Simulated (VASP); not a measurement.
# WS2 in VASP: notebook

Runs on WS2. Level: PBE+D3(BJ). Tasks: single point.

All numbers are computed with VASP 6.6.1; they aren't measurements. Logs are shortened: lines on timing, memory, paths and dates and some standing lists are left out, and cuts for length are marked.

## (1) The cell of the first run

The cell holds a slab with vacuum, 6 atoms: a = 3.160 Å, b = 3.160 Å, c = 23.804 Å, α = 90.00°, β = 90.00°, γ = 120.00°.

## (2) Single point, PBE+D3(BJ)

Input file INCAR:

```
PREC = Accurate ; ENCUT = 400
EDIFF = 1E-6 ; ISMEAR = 0
SIGMA = 0.05 ; LREAL = False
LASPH = True ; NELM = 120
ALGO = Normal ; ISIF = 2
LWAVE = False ; LCHARG = True
LDIPOL = True ; IDIPOL = 3
DIPOL = 0.5 0.5 0.399 ; GGA = PE
IVDW = 12 ; LELF = True
LVHAR = True ; LVACPOTAV = True
NBANDS = 35 ; GGA_COMPAT = False
NELMDL = -8
```

Input file KPOINTS:

```
regular mesh
0
Gamma
  9 9 1
```

Input file POSCAR:

```
WS2
1.0
    3.1595943651      0.0000000000      0.0000000000
   -1.5797971825      2.7362889858      0.0000000000
    0.0000000000      0.0000000000     23.8037626951
W S
2 4
Direct
    0.0000000000      0.0000000000      0.2552512706
    0.6666666667      1.3333333333      0.5426798354
    0.3333333333      0.6666666667      0.3214567985
    0.3333333333      0.6666666667      0.1890457428
    0.3333333333      0.6666666667      0.6088853632
    0.3333333333      0.6666666667      0.4764743076
```

Potentials or basis: VASP PAW PBE potentials, release 64 (W_sv, S).

Started as:

```sh
$ cat potpaw_PBE.64/W_sv/POTCAR potpaw_PBE.64/S/POTCAR > POTCAR
$ mpirun -np 1 vasp_std > vasp.out
```

OUTCAR:

```text
PREC = Accurate
   ENCUT = 400
   EDIFF = 1E-6
   ISMEAR = 0
   LREAL = False
   LASPH = True
   NELM = 120
   ISIF = 2
   GGA = PE
   IVDW = 12
   NELMDL = -8
 IVDW          = 12

 ion  position               nearest neighbor table
   1  0.000  0.000  0.255-   4 2.41   4 2.41   4 2.41   3 2.41   3 2.41   3 2.41
   2  0.667  0.333  0.543-   5 2.41   6 2.41   5 2.41   6 2.41   5 2.41   6 2.41
   3  0.333  0.667  0.321-   1 2.41   1 2.41   1 2.41
   4  0.333  0.667  0.189-   1 2.41   1 2.41   1 2.41
   5  0.333  0.667  0.609-   2 2.41   2 2.41   2 2.41
   6  0.333  0.667  0.476-   2 2.41   2 2.41   2 2.41

  LATTYP: Found a hexagonal cell.
 ALAT       =     3.1595943651
 C/A-ratio  =     7.5338033762

  Lattice vectors:

 A1 = (   3.1595943651,   0.0000000000,   0.0000000000)
 A2 = (  -1.5797971825,   2.7362889858,   0.0000000000)
 A3 = (   0.0000000000,   0.0000000000,  23.8037626951)

Analysis of symmetry for initial positions (statically):
=====================================================================
 Subroutine PRICEL returns:
 Original cell was already a primitive cell.

 Routine SETGRP: Setting up the symmetry group for a
 hexagonal supercell.

 Subroutine GETGRP returns: Found 12 space group operations
 (whereof  6 operations were pure point group operations)
 out of a pool of 24 trial point group operations.

The static configuration has the point symmetry C_3v.
 The point group associated with its full space group is D_3d.

Analysis of symmetry for dynamics (positions and initial velocities):
=====================================================================
 Subroutine PRICEL returns:
 Original cell was already a primitive cell.

 Routine SETGRP: Setting up the symmetry group for a
 hexagonal supercell.

 Subroutine GETGRP returns: Found 12 space group operations
 (whereof  6 operations were pure point group operations)
 out of a pool of 24 trial point group operations.

The dynamic configuration has the point symmetry C_3v.
 The point group associated with its full space group is D_3d.

 Subroutine INISYM returns: Found 12 space group operations
 (whereof  6 operations are pure point group operations),
 and found     1 'primitive' translations

----------------------------------------------------------------------------------------

                                     Primitive cell

  volume of cell :     205.7969

  direct lattice vectors                    reciprocal lattice vectors
     3.159594365  0.000000000  0.000000000     0.316496323  0.182729238  0.000000000
[... 90 lines left out ...]
   TEBEG  =    0.0;   TEEND  =   0.0 temperature during run
   PSTRESS=    0.0 pullay stress
   NELECT =      52.0000    total number of electrons
   NUPDOWN=      -1.0000    fix difference up-down
   EMIN   =  10.00;   EMAX   =-10.00  energy-range for DOS
   EFERMI =   0.00;   METHOD = LEGACY
   ISMEAR =     0;   SIGMA  =   0.05  broadening in eV -4-tet -1-fermi 0-gaus
   EFERMI_NEDOS =   21; number of points for ismear=-14 and -15
   IALGO  =     38    algorithm
   IMIX   =      4    mixing-type and parameters
     AMIX     =   0.40;   BMIX     =  1.00
     AMIX_MAG =   1.60;   BMIX_MAG =  1.00
  volume/ion in A,a.u.               =      34.30       231.46
  Fermi-wavevector in a.u.,A,eV,Ry     =   1.034974  1.955818 14.574182  1.071172
  Thomas-Fermi vector in A             =   2.169296
   LORBIT       =      0    0 simple, 1 ext, 2 COOP (PROOUT), +10 PAW based schemes
   GGA     = PE    functional components
   LHFCALC =     F    Hartree Fock is set to
   AEXX    =    0.0000 exact exchange contribution
   IVDW    =    12    specifies the selected vdW correction
   LEPSILON=     F    determine dielectric tensor
   LRPA    =     F    only Hartree local field effects (RPA)
 non-spin polarized calculation
 Gauss-broadening in eV      SIGMA  =   0.05
  energy-cutoff  :      400.00
  volume of cell :      205.80
 maximum number of plane-waves:      3765
 NGX is ok and might be reduce to    24
   NGX = 11   NGY = 11   NGZ = 77

 dipolmoment           0.000000      0.000000      0.000004 electrons x Angstroem

 number of electron      51.9999996 magnetization

 dipolmoment           0.000000      0.000000     -0.000004 electrons x Angstroem

 Free energy of the ion-electron system (eV)
  ---------------------------------------------------
  ext. energy  EPLUGINS =         0.00000000
  ---------------------------------------------------
  free energy    TOTEN  =       -47.31297700 eV

  energy without entropy =      -47.31297700  energy(sigma->0) =      -47.31297700

 E-fermi :   1.3030     XC(G=0):  -6.1886

 val. band max:        0.9316499011   @ k =   0.0000   0.0000   0.0000
 cond. band min:       2.7383725264   @ k =   0.3333   0.3333   0.0000
 fundamental gap:      1.8067226252
 Fermi energy:         1.3030288274

 k-point     1 :       0.0000    0.0000    0.0000
  band No.  band energies     occupation
      1     -73.1915      2.00000
      2     -73.1915      2.00000
      3     -37.4431      2.00000
      4     -37.4430      2.00000
      5     -37.2678      2.00000
      6     -37.2678      2.00000
[... 445 lines left out ...]
     34       6.5711      0.00000
     35       7.3200      0.00000

------------------------ aborting loop because EDIFF is reached ----------------------------------------

 Edisp (eV)   -2.07393

 E8    (eV) :    -0.9011

  FORCE on cell =-STRESS in cart. coord.  units (eV):
  Direction    XX          YY          ZZ          XY          YZ          ZX
  --------------------------------------------------------------------------------------
  -------------------------------------------------------------------------------------
  Total      -0.20836    -0.20836    -0.40458    -0.00000     0.00000     0.00000
  in kB      -1.62213    -1.62213    -3.14977    -0.00000     0.00000     0.00000
  external pressure =       -2.13 kB  Pullay stress =        0.00 kB

 VOLUME and BASIS-vectors are now :
 -----------------------------------------------------------------------------
  energy-cutoff  :      400.00
  volume of cell :      205.80
      direct lattice vectors                 reciprocal lattice vectors
     3.159594365  0.000000000  0.000000000     0.316496323  0.182729238  0.000000000
    -1.579797182  2.736288986  0.000000000     0.000000000  0.365458475  0.000000000
     0.000000000  0.000000000 23.803762695     0.000000000  0.000000000  0.042010165

 POSITION                                       TOTAL-FORCE (eV/Angst)
 -----------------------------------------------------------------------------------
      0.00000      0.00000      6.07594        -0.000000     -0.000000      0.033180
      1.57980      0.91210     12.91782         0.000000      0.000000     -0.033180
     -0.00000      1.82419      7.65188        -0.000000      0.000000      0.025762
     -0.00000      1.82419      4.50000         0.000000      0.000000      0.000310
     -0.00000      1.82419     14.49376        -0.000000     -0.000000     -0.000310
     -0.00000      1.82419     11.34188         0.000000      0.000000     -0.025762
 -----------------------------------------------------------------------------------
    total drift:                                0.000000     -0.000000     -0.000304

  FREE ENERGIE OF THE ION-ELECTRON SYSTEM (eV)
  ---------------------------------------------------
  free  energy   TOTEN  =       -49.3869051748 eV

  energy  without entropy=      -49.3869051748  energy(sigma->0) =      -49.38690517

 vacuum level on the upper side and lower side of the slab         6.471         6.471
```

OSZICAR:

```text
N       E                     dE             d eps       ncg     rms          rms(c)
DAV:   1     0.432748059020E+03    0.43275E+03   -0.24740E+04   984   0.109E+03
DAV:   2    -0.204344858560E+02   -0.45318E+03   -0.43880E+03  1049   0.317E+02
DAV:   3    -0.491745553068E+02   -0.28740E+02   -0.28394E+02  1088   0.790E+01
[... 18 lines left out ...]
DAV:  22    -0.473129598998E+02   -0.33758E-04   -0.20728E-06   711   0.704E-03    0.453E-03
DAV:  23    -0.473129667933E+02   -0.68935E-05   -0.33071E-07   647   0.234E-03    0.269E-03
DAV:  24    -0.473129752970E+02   -0.85038E-05   -0.59817E-07   674   0.215E-03    0.158E-03
DAV:  25    -0.473129763560E+02   -0.10590E-05   -0.60308E-08   574   0.103E-03    0.648E-04
DAV:  26    -0.473129769981E+02   -0.64209E-06   -0.39697E-08   513   0.787E-04
   1 F= -.49386905E+02 E0= -.49386905E+02  d E =-.382253E-27
```

stdout:

```text
POSCAR found type information on POSCAR W S
 POSCAR found :  2 types and       6 ions
 scaLAPACK will be used
 LDA part: xc-table for (Slater+PW92), standard interpolation
 POSCAR, INCAR and KPOINTS ok, starting setup
 FFT: planning ... GRIDC
 FFT: planning ... GRID_SOFT
 FFT: planning ... GRID
 WAVECAR not read
 entering main loop
 -----------------------------------------------------------------------------
|                                                                             |
|           W    W    AA    RRRRR   N    N  II  N    N   GGGG   !!!           |
|           W    W   A  A   R    R  NN   N  II  NN   N  G    G  !!!           |
|           W    W  A    A  R    R  N N  N  II  N N  N  G       !!!           |
|           W WW W  AAAAAA  RRRRR   N  N N  II  N  N N  G  GGG   !            |
|           WW  WW  A    A  R   R   N   NN  II  N   NN  G    G                |
|           W    W  A    A  R    R  N    N  II  N    N   GGGG   !!!           |
|                                                                             |
|     Did not find any points to average over, which means that no vacuum     |
|     field-free region was found. Please increase the size of  your cell     |
|     in the dimension of the dipole correction to obtain accurate            |
|     workfunction values.                                                    |
|                                                                             |
 -----------------------------------------------------------------------------
```

Wall time 2.4 min (1 thread of Intel Xeon 8259CL, shared host); peak memory 0.31 GiB.

What came out:

```
Free energy                : -49.3869 eV
Largest force              : 0.033 eV/Å
Band gap on the k mesh     : 1.81 eV (least direct gap 1.92 eV)
Dispersion energy per atom : -0.346 eV
```

Forces in eV/Å, atoms in the order of the input:
```
W    0.000  0.000  0.033
W    0.000  0.000 -0.033
S    0.000  0.000  0.026
S    0.000  0.000  0.000
S    0.000  0.000  0.000
S    0.000  0.000 -0.026
```

Caveat: spin-orbit coupling is left out, which moves the levels of the heavy elements.

## (3) Single point, PBE+D3(BJ) (layers slid over each other)

Input file INCAR:

```
SYSTEM = WS2
ALGO = Normal
DIPOL = 0.5 0.5 0.399
EDIFF = 1E-6
ENCUT = 400
GGA = PE
GGA_COMPAT = .False.
IDIPOL = 3
ISIF = 2
ISMEAR = 0
IVDW = 12
LASPH = .True.
LCHARG = .False.
LDIPOL = .True.
LREAL = .False.
LWAVE = .False.
NBANDS = 35
NELM = 120
NELMDL = -8
PREC = Accurate
SIGMA = 0.05
```

Input file KPOINTS:

```
k-points
0
Gamma
  9 9 1
  0 0 0
```

Input file POSCAR:

```
WS2
1.0
    3.1595943651      0.0000000000      0.0000000000
   -1.5797971825      2.7362889858      0.0000000000
    0.0000000000      0.0000000000     23.8037626951
W S
2 4
Direct
    0.0000000000      0.0000000000      0.2552512706
    1.0000000000      2.0000000000      0.5426798354
    0.3333333333      0.6666666667      0.3214567985
    0.3333333333      0.6666666667      0.1890457428
    0.6666666667      1.3333333333      0.6088853632
    0.6666666667      1.3333333333      0.4764743076
```

Potentials or basis: VASP PAW PBE potentials, release 64 (W_sv, S).

Started as:

```sh
$ cat potpaw_PBE.64/W_sv/POTCAR potpaw_PBE.64/S/POTCAR > POTCAR
$ mpirun -np 1 vasp_std > vasp.out
```

It took 3.1 min on 1 thread of Intel Xeon 8259CL, shared host; peak memory 0.31 GiB.

It converged, with:

- Free energy: -49.4025 eV
- Largest force: 0.070 eV/Å
- Band gap on the k mesh: 1.83 eV (least direct gap 1.92 eV)
- Dispersion energy per atom: -0.346 eV

Forces on the atoms (eV/Å):
```
W    0.000  0.000  0.045
W    0.000  0.000 -0.045
S    0.000  0.000  0.070
S    0.000  0.000  0.001
S    0.000  0.000 -0.001
S    0.000  0.000 -0.070
```

Levels at points of the mesh, in eV from the valence-band top:
```tsv
k point	band 23	band 24	band 25	band 26	band 27	band 28	band 29	band 30
(0.00, 0.00, 0.00)	-1.66	-1.66	-0.38	0.00	2.83	2.83	2.85	2.85
```

Caveat: the cell differs from its parent crystal (layers slid over each other); spin-orbit coupling is left out, which moves the levels of the heavy elements.

(Part 1 of 2 ends here.)
